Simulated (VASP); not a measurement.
# MgSe (F-43m) in VASP: single point with PBEsol

Aim: the single point of MgSe with PBEsol.

All numbers are computed with VASP 6.6.1; they aren't measurements. Logs are shortened: lines on timing, memory, paths and dates and some standing lists are left out, and cuts for length are marked.

### 1 The cell of the first run

It takes space group F-43m (No. 216, cubic). The conventional cell has a = 5.938 Å, b = 5.938 Å, c = 5.938 Å, α = 90.00°, β = 90.00°, γ = 90.00°. Within 3.4 Å of Mg (site symmetry -43m) lie 4 Se at 2.57 Å. Within 3.4 Å of Se (site symmetry -43m) lie 4 Mg at 2.57 Å.

### 2 Single point, PBEsol, non-collinear spin, zero start, spin-orbit coupling

INCAR

```
SYSTEM = MgSe
PREC     = Accurate       ! precision mode
ENCUT    = 600            ! plane-wave cutoff, eV
EDIFF    = 1E-6           ! SCF threshold, eV
ISMEAR   = 0              ! smearing method
SIGMA    = 0.02           ! smearing width, eV
LREAL    = .FALSE.        ! projectors in reciprocal space
LASPH    = .TRUE.         ! aspherical terms in the spheres
NELM     = 200            ! most SCF steps
ALGO     = Normal         ! electronic algorithm
ISIF     = 2              ! what is computed and relaxed
LWAVE    = .FALSE.        ! write WAVECAR
LCHARG   = .TRUE.         ! write CHGCAR
MAGMOM   = 0 0 0 0 0 0 0 0 0 0 0 0 ! initial moments
LORBIT   = 11             ! projections on sites
LSORBIT  = .TRUE.         ! spin-orbit coupling
GGA_COMPAT= .FALSE.      
LORBMOM  = .TRUE.       
GGA      = PS             ! functional
LVHAR    = .TRUE.       
NBANDS   = 30             ! bands
```

KPOINTS

```
Automatic mesh
0
G
  6 6 6
  0 0 0
```

POSCAR

```
MgSe
1.0
    4.1986978049      0.0000000000      0.0000000000
    0.0000000000      5.9378553800      0.0000000000
    0.0000000000      0.0000000000      4.1986978049
Mg Se
2 2
Direct
    0.0000000000      0.0000000000      0.0000000000
    0.5000000000      0.5000000000      0.5000000000
    0.0000000000      0.2500000000      0.5000000000
    0.5000000000      0.7500000000      0.0000000000
```

Potentials or basis: VASP PAW PBE potentials, release 64 (Mg, Se).

On the command line:

```
$ cat potpaw_PBE.64/Mg/POTCAR potpaw_PBE.64/Se/POTCAR > POTCAR
$ mpirun -np 1 vasp_ncl > vasp.out
```

OUTCAR:

```text
SYSTEM = MgSe
   PREC = Accurate
   ENCUT = 600
   EDIFF = 1E-6
   ISMEAR = 0
   LREAL = .FALSE.
   LASPH = .TRUE.
   NELM = 200
   ISIF = 2
   LORBIT = 11
   LSORBIT = .TRUE.
   GGA = PS

 ion  position               nearest neighbor table
   1  0.000  0.000  0.000-   3 2.57   4 2.57   3 2.57   4 2.57
   2  0.500  0.500  0.500-   3 2.57   4 2.57   4 2.57   3 2.57
   3  0.000  0.250  0.500-   1 2.57   2 2.57   1 2.57   2 2.57
   4  0.500  0.750  0.000-   1 2.57   2 2.57   2 2.57   1 2.57

  LATTYP: Found a simple tetragonal cell.
 ALAT       =     4.1986978049
 C/A-ratio  =     1.4142135624

  Lattice vectors:

 A1 = (  -4.1986978049,   0.0000000000,   0.0000000000)
 A2 = (   0.0000000000,   0.0000000000,   4.1986978049)
 A3 = (   0.0000000000,   5.9378553800,   0.0000000000)

Analysis of symmetry for initial positions (statically):
=====================================================================
 Subroutine PRICEL returns following result:

  LATTYP: Found a face centered cubic cell.
 ALAT       =     5.9378553800
[... 12 lines left out ...]
 Subroutine GETGRP returns: Found  8 space group operations
 (whereof  8 operations were pure point group operations)
 out of a pool of 16 trial point group operations.

The static configuration has the point symmetry D_2d.

Analysis of symmetry for dynamics (positions and initial velocities):
=====================================================================
 Subroutine PRICEL returns following result:

  LATTYP: Found a face centered cubic cell.
 ALAT       =     5.9378553800
[... 12 lines left out ...]
 Subroutine GETGRP returns: Found  8 space group operations
 (whereof  8 operations were pure point group operations)
 out of a pool of 16 trial point group operations.

The dynamic configuration has the point symmetry D_2d.

Analysis of structural, dynamic, and magnetic symmetry:
=====================================================================
 Subroutine PRICEL returns following result:

  LATTYP: Found a face centered cubic cell.
 ALAT       =     5.9378553800
[... 12 lines left out ...]
 Subroutine GETGRP returns: Found  8 space group operations
 (whereof  8 operations were pure point group operations)
 out of a pool of 16 trial point group operations.

The overall configuration has the point symmetry D_2d.

 Subroutine INISYM returns: Found  8 space group operations
 (whereof  8 operations are pure point group operations),
 and found     2 'primitive' translations

----------------------------------------------------------------------------------------

                                     Primitive cell

  volume of cell :      52.3394

  direct lattice vectors                    reciprocal lattice vectors
    -2.099348902  2.968927690  2.099348902    -0.238169082  0.168410973  0.000000000
     0.000000000  0.000000000  4.198697805    -0.000000000 -0.168410973  0.238169082
     2.099348902  2.968927690  2.099348902     0.238169082  0.168410973  0.000000000

  length of vectors
     4.198697805  4.198697805  4.198697805     0.291696361  0.291696361  0.291696361

  position of ions in fractional coordinates (direct lattice)
     0.000000000  0.000000000  0.000000000
     0.250000000  0.250000000  0.250000000

  ion indices of the primitive-cell ions
   primitive index   ion index
                 1           1
                 2           3

----------------------------------------------------------------------------------------

 KPOINTS: Automatic mesh

Automatic generation of k-mesh.
 Grid dimensions read from file:
 generate k-points for:    6    6    6

 Generating k-lattice:

  Cartesian coordinates                     Fractional coordinates (reciprocal lattice)
     0.039694847  0.000000000  0.000000000     0.166666667  0.000000000  0.000000000
     0.000000000  0.028068495  0.000000000     0.000000000  0.166666667  0.000000000
     0.000000000  0.000000000  0.039694847     0.000000000  0.000000000  0.166666667

  Length of vectors
     0.039694847  0.028068495  0.039694847

  Shift w.r.t. Gamma in fractional coordinates (k-lattice)
     0.000000000  0.000000000  0.000000000

[... 99 lines left out ...]

  energy without entropy =      -16.04695489  energy(sigma->0) =      -16.04695489

 E-fermi :   0.8852     XC(G=0):  -8.3715

 val. band max:        0.7324962286   @ k =   0.0000   0.0000   0.0000
 cond. band min:       3.1274549236   @ k =   0.0000   0.0000   0.0000
 fundamental gap:      2.3949586949
 Fermi energy:         0.8851827410

 k-point     1 :       0.0000    0.0000    0.0000
  band No.  band energies     occupation
      1     -11.0307      1.00000
      2     -11.0307      1.00000
      3     -10.2785      1.00000
      4     -10.2785      1.00000
      5      -2.3780      1.00000
      6      -2.3780      1.00000
[... 733 lines left out ...]
     27       7.9863      0.00000
     28       8.0234      0.00000

 [... further k-points ...]

 [bands above 28 left out]

------------------------ aborting loop because EDIFF is reached ----------------------------------------

  FORCE on cell =-STRESS in cart. coord.  units (eV):
  Direction    XX          YY          ZZ          XY          YZ          ZX
  --------------------------------------------------------------------------------------
  -------------------------------------------------------------------------------------
  Total        0.0084903      0.0000558      0.0084903      0.0000000      0.0000000      0.0000000
  in kB        0.1299488      0.0008544      0.1299488      0.0000000      0.0000000      0.0000000
  external PRESSURE =       0.0869174 kB  Pullay stress =       0.0000000 kB

 VOLUME and BASIS-vectors are now :
 -----------------------------------------------------------------------------
  energy-cutoff  :      600.00
  volume of cell :      104.68
      direct lattice vectors                 reciprocal lattice vectors
     4.198697805  0.000000000  0.000000000     0.238169082  0.000000000  0.000000000
     0.000000000  5.937855380  0.000000000     0.000000000  0.168410973  0.000000000
     0.000000000  0.000000000  4.198697805     0.000000000  0.000000000  0.238169082

 POSITION                                       TOTAL-FORCE (eV/Angst)
 -----------------------------------------------------------------------------------
      0.00000      0.00000      0.00000        -0.000000      0.000000     -0.000000
      2.09935      2.96893      2.09935         0.000000      0.000000     -0.000000
      0.00000      1.48446      2.09935         0.000000     -0.000000      0.000000
      2.09935      4.45339      0.00000         0.000000      0.000000      0.000000
 -----------------------------------------------------------------------------------
    total drift:                                0.000000      0.000000     -0.000000

  FREE ENERGIE OF THE ION-ELECTRON SYSTEM (eV)
  ---------------------------------------------------
  free  energy   TOTEN  =       -16.0469548854 eV

  energy  without entropy=      -16.0469548854  energy(sigma->0) =      -16.04695489

 orbital moment (x)

 # of ion     p       d       tot
 ----------------------------------------
  1        -0.000  -0.000  -0.000
  2        -0.000   0.000  -0.000
  3         0.000   0.000   0.000
  4         0.000   0.000   0.000
 ----------------------------------------
            0.000   0.000   0.000

 orbital moment (y)

 # of ion     p       d       tot
 ----------------------------------------
  1         0.000   0.000   0.000
  2        -0.000  -0.000  -0.000
  3         0.000  -0.000  -0.000
  4        -0.000  -0.000  -0.000
 ----------------------------------------
            0.000  -0.000  -0.000

 orbital moment (z)

 # of ion     p       d       tot
 ----------------------------------------
  1         0.000  -0.000  -0.000
  2         0.000  -0.000  -0.000
  3         0.000   0.000   0.000
  4         0.000   0.000   0.000
 ----------------------------------------
            0.000  -0.000  -0.000

 Spin-Orbit-Coupling matrix elements

 Ion:    1  E_soc:     -0.0001010
 l=   1
     0.0000000    -0.0000167    -0.0000167
    -0.0000167     0.0000000    -0.0000168
    -0.0000167    -0.0000168     0.0000000
 l=   2
     0.0000000    -0.0000001     0.0000000    -0.0000000    -0.0000001
    -0.0000001     0.0000000    -0.0000001    -0.0000000     0.0000000
     0.0000000    -0.0000001     0.0000000    -0.0000000     0.0000000
    -0.0000000    -0.0000000    -0.0000000     0.0000000    -0.0000000
    -0.0000001     0.0000000     0.0000000    -0.0000000     0.0000000
 l=   3
     0.0000000     0.0000000     0.0000000     0.0000000     0.0000000     0.0000000     0.0000000
     0.0000000     0.0000000     0.0000000     0.0000000     0.0000000     0.0000000     0.0000000
     0.0000000     0.0000000     0.0000000     0.0000000     0.0000000     0.0000000     0.0000000
     0.0000000     0.0000000     0.0000000     0.0000000     0.0000000     0.0000000     0.0000000
[... 49 lines left out ...]
 l=   2
     0.0000000    -0.0000013     0.0000000    -0.0000004    -0.0000024
    -0.0000013     0.0000000    -0.0000026    -0.0000004     0.0000001
     0.0000000    -0.0000026     0.0000000    -0.0000011     0.0000000
    -0.0000004    -0.0000004    -0.0000011     0.0000000    -0.0000004
    -0.0000024     0.0000001     0.0000000    -0.0000004     0.0000000
 l=   3
     0.0000000     0.0000000     0.0000000     0.0000000     0.0000000     0.0000000     0.0000000
     0.0000000     0.0000000     0.0000000     0.0000000     0.0000000     0.0000000     0.0000000
     0.0000000     0.0000000     0.0000000     0.0000000     0.0000000     0.0000000     0.0000000
     0.0000000     0.0000000     0.0000000     0.0000000     0.0000000     0.0000000     0.0000000
     0.0000000     0.0000000     0.0000000     0.0000000     0.0000000     0.0000000     0.0000000
     0.0000000     0.0000000     0.0000000     0.0000000     0.0000000     0.0000000     0.0000000
     0.0000000     0.0000000     0.0000000     0.0000000     0.0000000     0.0000000     0.0000000

 total charge

# of ion       s       p       d       tot
------------------------------------------
    1        0.168   0.138   0.032   0.338
    2        0.168   0.138   0.032   0.338
    3        1.430   2.499   0.009   3.938
    4        1.430   2.499   0.009   3.938
--------------------------------------------------
tot          3.197   5.275   0.081   8.553

 magnetization (x)

# of ion       s       p       d       tot
------------------------------------------
    1       -0.000  -0.000  -0.000  -0.000
    2       -0.000  -0.000  -0.000  -0.000
    3       -0.000  -0.000   0.000  -0.000
    4        0.000   0.000   0.000   0.000
--------------------------------------------------
tot         -0.000  -0.000  -0.000  -0.000

 magnetization (y)

# of ion       s       p       d       tot
------------------------------------------
    1        0.000   0.000   0.000   0.000
    2        0.000  -0.000   0.000   0.000
    3        0.000  -0.000   0.000  -0.000
    4        0.000  -0.000  -0.000  -0.000
--------------------------------------------------
tot          0.000  -0.000   0.000   0.000

 magnetization (z)

# of ion       s       p       d       tot
------------------------------------------
    1        0.000   0.000   0.000   0.000
    2        0.000   0.000   0.000   0.000
    3       -0.000   0.000  -0.000  -0.000
    4        0.000   0.000   0.000   0.000
--------------------------------------------------
tot          0.000   0.000   0.000   0.000
```

Wall time 14 min (1 thread of Intel Xeon 8259CL, shared host); peak memory 0.65 GiB.

Results:

| Item | Value |
| --- | --- |
| Free energy | -16.0470 eV |
| Pressure | 0.0 GPa |
| Net moment | 0.00 μB per cell |
| Valence electrons inside the program's atomic spheres | Mg 0.34; Se 3.94 |

Moments on the atoms (μB; x, y, z):
```
Mg  0.00 0.00 0.00
Mg  0.00 0.00 0.00
Se  0.00 0.00 0.00
Se  0.00 0.00 0.00
```

Caveat: the PAW data sets were made with another functional, which shifts forces and pressure a little.
